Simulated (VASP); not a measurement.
# Zn (Pm-3m) in VASP: single point with PBE

Aim: the single point of Zn with PBE.

All numbers are computed with VASP 6.6.1; they aren't measurements. Logs are shortened: lines on timing, memory, paths and dates and some standing lists are left out, and cuts for length are marked.

### 1 The cell of the first run

The structure is cubic, space group Pm-3m (No. 221). The conventional cell has a = 2.630 Å, b = 2.630 Å, c = 2.630 Å, α = 90.00°, β = 90.00°, γ = 90.00°. Zn (site symmetry m-3m) has 6 Zn at 2.63 Å within 3.5 Å.

This isn't the form of Zn at room conditions, which is hcp.

### 2 Single point, PBE

Contents of INCAR:

```
PREC = Accurate ; ENCUT = 500
EDIFF = 1E-6 ; ISMEAR = 1
SIGMA = 0.1 ; LREAL = False
LASPH = True ; NELM = 120
ALGO = Normal ; ISIF = 2
LWAVE = False ; LCHARG = False
GGA = PE ; NBANDS = 12
GGA_COMPAT = False
```

Contents of KPOINTS:

```
Automatic mesh
0
Gamma
  16 16 16
```

Contents of POSCAR:

```
Zn
1.0
    2.6300988757      0.0000000000      0.0000000000
    0.0000000000      2.6300988757      0.0000000000
    0.0000000000      0.0000000000      2.6300988757
Zn
1
Direct
    0.0000000000      0.0000000000      0.0000000000
```

Potentials or basis: VASP PAW PBE potentials, release 64 (Zn).

Started as:

```
cat potpaw_PBE.64/Zn/POTCAR > POTCAR
mpirun -np 1 vasp_std > vasp.out
```

OUTCAR:

```text
PREC = Accurate
   ENCUT = 500
   EDIFF = 1E-6
   ISMEAR = 1
   LREAL = False
   LASPH = True
   NELM = 120
   ISIF = 2
   GGA = PE

 ion  position               nearest neighbor table
   1  0.000  0.000  0.000-

  LATTYP: Found a simple cubic cell.
 ALAT       =     2.6300988757

  Lattice vectors:

 A1 = (   2.6300988757,   0.0000000000,   0.0000000000)
 A2 = (   0.0000000000,   2.6300988757,   0.0000000000)
 A3 = (   0.0000000000,   0.0000000000,   2.6300988757)

Analysis of symmetry for initial positions (statically):
=====================================================================
 Subroutine PRICEL returns:
 Original cell was already a primitive cell.

 Routine SETGRP: Setting up the symmetry group for a
 simple cubic supercell.

 Subroutine GETGRP returns: Found 48 space group operations
 (whereof 48 operations were pure point group operations)
 out of a pool of 48 trial point group operations.

The static configuration has the point symmetry O_h .

Analysis of symmetry for dynamics (positions and initial velocities):
=====================================================================
 Subroutine PRICEL returns:
 Original cell was already a primitive cell.

 Routine SETGRP: Setting up the symmetry group for a
 simple cubic supercell.

 Subroutine GETGRP returns: Found 48 space group operations
 (whereof 48 operations were pure point group operations)
 out of a pool of 48 trial point group operations.

The dynamic configuration has the point symmetry O_h .

 Subroutine INISYM returns: Found 48 space group operations
 (whereof 48 operations are pure point group operations),
 and found     1 'primitive' translations

----------------------------------------------------------------------------------------

                                     Primitive cell

  volume of cell :      18.1935

  direct lattice vectors                    reciprocal lattice vectors
     2.630098876  0.000000000  0.000000000     0.380213843  0.000000000  0.000000000
     0.000000000  2.630098876  0.000000000     0.000000000  0.380213843  0.000000000
     0.000000000  0.000000000  2.630098876     0.000000000  0.000000000  0.380213843

  length of vectors
     2.630098876  2.630098876  2.630098876     0.380213843  0.380213843  0.380213843

  position of ions in fractional coordinates (direct lattice)
     0.000000000  0.000000000  0.000000000

  ion indices of the primitive-cell ions
   primitive index   ion index
                 1           1

----------------------------------------------------------------------------------------

 KPOINTS: Automatic mesh

Automatic generation of k-mesh.
 Grid dimensions read from file:
 generate k-points for:   16   16   16

 Generating k-lattice:

  Cartesian coordinates                     Fractional coordinates (reciprocal lattice)
     0.023763365  0.000000000  0.000000000     0.062500000  0.000000000  0.000000000
     0.000000000  0.023763365  0.000000000     0.000000000  0.062500000  0.000000000
     0.000000000  0.000000000  0.023763365     0.000000000  0.000000000  0.062500000

  Length of vectors
     0.023763365  0.023763365  0.023763365

  Shift w.r.t. Gamma in fractional coordinates (k-lattice)
     0.000000000  0.000000000  0.000000000

 Subroutine IBZKPT returns following result:
 ===========================================

 Found    165 irreducible k-points:

 Following reciprocal coordinates:
            Coordinates               Weight
  0.000000  0.000000  0.000000      1.000000
  0.062500  0.000000  0.000000      6.000000
  0.125000  0.000000  0.000000      6.000000
  0.187500  0.000000  0.000000      6.000000
  0.250000  0.000000  0.000000      6.000000
  0.312500  0.000000  0.000000      6.000000
[... 16 lines left out ...]
  0.437500  0.125000  0.000000     24.000000
  0.500000  0.125000  0.000000     12.000000
 [... further k-points ...]
   k-points           NKPTS =    165   k-points in BZ     NKDIM =    165   number of bands    NBANDS=     12
   number of dos      NEDOS =    301   number of ions     NIONS =      1
   total plane-waves  NPLWV =   8000
   dimension x,y,z NGX =    20 NGY =   20 NGZ =   20
   dimension x,y,z NGXF=    40 NGYF=   40 NGZF=   40
   ions per type =               1
   NGX,Y,Z   is equivalent  to a cutoff of  12.64, 12.64, 12.64 a.u.
   NGXF,Y,Z  is equivalent  to a cutoff of  25.28, 25.28, 25.28 a.u.
 SYSTEM =  unknown system
   PREC   = accura    normal or accurate (medium, high low for compatibility)
   ISTART =      0    job   : 0-new  1-cont  2-samecut
   ICHARG =      2    charge: 1-file 2-atom 10-const
   ISPIN  =      1    spin polarized calculation?
   LNONCOLLINEAR =      F non collinear calculations
   LSORBIT =      F    spin-orbit coupling
   LASPH  =      T    aspherical Exc in radial PAW
   ENCUT  =  500.0 eV  36.75 Ry    6.06 a.u.   4.80  4.80  4.80*2*pi/ulx,y,z
   NELM   =    120;   NELMIN=  2; NELMDL= -5     # of ELM steps
   EDIFF  = 0.1E-05   stopping-criterion for ELM
   LREAL  =      F    real-space projection
   EDIFFG = 0.1E-04   stopping-criterion for IOM
   NSW    =      0    number of steps for IOM
   IBRION =     -1    ionic relax: 0-MD 1-quasi-New 2-CG
   NFREE  =      0    steps in history (QN), initial steepest desc. (CG)
   ISIF   =      2    stress and relaxation
   ISYM   =      2    0-nonsym 1-usesym 2-fastsym
   POTIM  = 0.5000    time-step for ionic-motion
   TEBEG  =    0.0;   TEEND  =   0.0 temperature during run
   PSTRESS=    0.0 pullay stress
   NELECT =      12.0000    total number of electrons
   NUPDOWN=      -1.0000    fix difference up-down
   EMIN   =  10.00;   EMAX   =-10.00  energy-range for DOS
   EFERMI =   0.00;   METHOD = LEGACY
   ISMEAR =     1;   SIGMA  =   0.10  broadening in eV -4-tet -1-fermi 0-gaus
   EFERMI_NEDOS =   21; number of points for ismear=-14 and -15
   IALGO  =     38    algorithm
   IMIX   =      4    mixing-type and parameters
     AMIX     =   0.40;   BMIX     =  1.00
     AMIX_MAG =   1.60;   BMIX_MAG =  1.00
  volume/ion in A,a.u.               =      18.19       122.78
  Fermi-wavevector in a.u.,A,eV,Ry     =   1.425049  2.692952 27.630236  2.030765
  Thomas-Fermi vector in A             =   2.545475
   LORBIT       =      0    0 simple, 1 ext, 2 COOP (PROOUT), +10 PAW based schemes
   GGA     = PE    functional components
   LHFCALC =     F    Hartree Fock is set to
   AEXX    =    0.0000 exact exchange contribution
   IVDW    =     0    specifies the selected vdW correction
   LEPSILON=     F    determine dielectric tensor
   LRPA    =     F    only Hartree local field effects (RPA)
 non-spin polarized calculation
 Methfessel and Paxton  Order N= 1 SIGMA  =   0.10
  energy-cutoff  :      500.00
  volume of cell :       18.19
 maximum number of plane-waves:       480
 NGX is ok and might be reduce to    20

 number of electron      12.0000009 magnetization

 Free energy of the ion-electron system (eV)
  ---------------------------------------------------
  ext. energy  EPLUGINS =         0.00000000
  ---------------------------------------------------
  free energy    TOTEN  =        -0.88331155 eV

  energy without entropy =       -0.88309052  energy(sigma->0) =       -0.88323788

 E-fermi :   1.7301     XC(G=0): -10.5693

 val. band max:        1.6899578544   @ k =   0.5000   0.3125   0.2500
 cond. band min:       1.7336309348   @ k =   0.4375   0.3750   0.2500
 fundamental gap:      0.0436730804
 Fermi energy:         1.7300725282

 k-point     1 :       0.0000    0.0000    0.0000
  band No.  band energies     occupation
      1      -7.1826      2.00000
      2      -6.1091      2.00000
      3      -6.1091      2.00000
      4      -4.9632      2.00000
      5      -4.9632      2.00000
      6      -4.9632      2.00000
      7      13.9876      0.00000
      8      13.9876      0.00000
      9      13.9876      0.00000
     10      16.8983      0.00000
     11      16.8983      0.00000
     12      19.5771      0.00000

 k-point     2 :       0.0625    0.0000    0.0000
  band No.  band energies     occupation
      1      -7.0965      2.00000
      2      -6.1045      2.00000
      3      -6.0851      2.00000
      4      -4.9764      2.00000
      5      -4.9764      2.00000
      6      -4.9621      2.00000
      7      12.5905      0.00000
      8      14.0878      0.00000
      9      14.0878      0.00000
     10      16.9627      0.00000
     11      17.9049      0.00000
     12      20.1616      0.00000

 k-point     3 :       0.1250    0.0000    0.0000
  band No.  band energies     occupation
      1      -6.8495      2.00000
      2      -6.0912      2.00000
      3      -6.0042      2.00000
      4      -5.0136      2.00000
      5      -5.0136      2.00000
      6      -4.9590      2.00000
      7      10.3688      0.00000
      8      14.3853      0.00000
      9      14.3853      0.00000
     10      17.1569      0.00000
     11      18.6564      0.00000
     12      22.2070      0.00000
[... 286 lines left out ...]
 k-point    23 :       0.4375    0.1250    0.0000
  band No.  band energies     occupation
      1      -5.9506      2.00000
      2      -5.7431      2.00000
      3      -5.4266      2.00000
      4      -5.2758      2.00000
      5      -4.9813      2.00000
      6      -2.0986      2.00000
      7       0.8210      2.00000
      8      14.4498      0.00000
      9      17.6611      0.00000
     10      18.4563      0.00000
     11      20.9966      0.00000
     12      23.4382      0.00000

 k-point    24 :       0.5000    0.1250    0.0000
  band No.  band energies     occupation
      1      -5.9440      2.00000
      2      -5.7258      2.00000
      3      -5.4405      2.00000
      4      -5.2878      2.00000
      5      -4.9800      2.00000
      6      -0.9045      2.00000
      7      -0.5403      2.00000
      8      15.0584      0.00000
      9      16.9208      0.00000
     10      18.8620      0.00000
     11      21.4204      0.00000
     12      22.8813      0.00000

 [... further k-points ...]

------------------------ aborting loop because EDIFF is reached ----------------------------------------

  FORCE on cell =-STRESS in cart. coord.  units (eV):
  Direction    XX          YY          ZZ          XY          YZ          ZX
  --------------------------------------------------------------------------------------
  -------------------------------------------------------------------------------------
  Total        0.0277340      0.0277340      0.0277340      0.0000000      0.0000000     -0.0000000
  in kB        2.4423418      2.4423418      2.4423418      0.0000000      0.0000000     -0.0000000
  external PRESSURE =       2.4423418 kB  Pullay stress =       0.0000000 kB

 VOLUME and BASIS-vectors are now :
 -----------------------------------------------------------------------------
  energy-cutoff  :      500.00
  volume of cell :       18.19
      direct lattice vectors                 reciprocal lattice vectors
     2.630098876  0.000000000  0.000000000     0.380213843  0.000000000  0.000000000
     0.000000000  2.630098876  0.000000000     0.000000000  0.380213843  0.000000000
     0.000000000  0.000000000  2.630098876     0.000000000  0.000000000  0.380213843

 POSITION                                       TOTAL-FORCE (eV/Angst)
 -----------------------------------------------------------------------------------
      0.00000      0.00000      0.00000         0.000000      0.000000      0.000000
 -----------------------------------------------------------------------------------
    total drift:                               -0.000000      0.000000      0.000000

  FREE ENERGIE OF THE ION-ELECTRON SYSTEM (eV)
  ---------------------------------------------------
  free  energy   TOTEN  =        -0.8833115547 eV

  energy  without entropy=       -0.8830905187  energy(sigma->0) =       -0.88323788
```

Wall time 15 s (1 thread of Intel Xeon (Emerald Rapids), shared host); peak memory 0.14 GiB.

Results:

```
Free energy            : -0.8833 eV
Pressure               : 0.2 GPa
Band gap on the k mesh : zero (bands 6 and 7 overlap by 8.26 eV)
```

The gap in the log of VASP goes by the Fermi energy; the results here count the filled bands.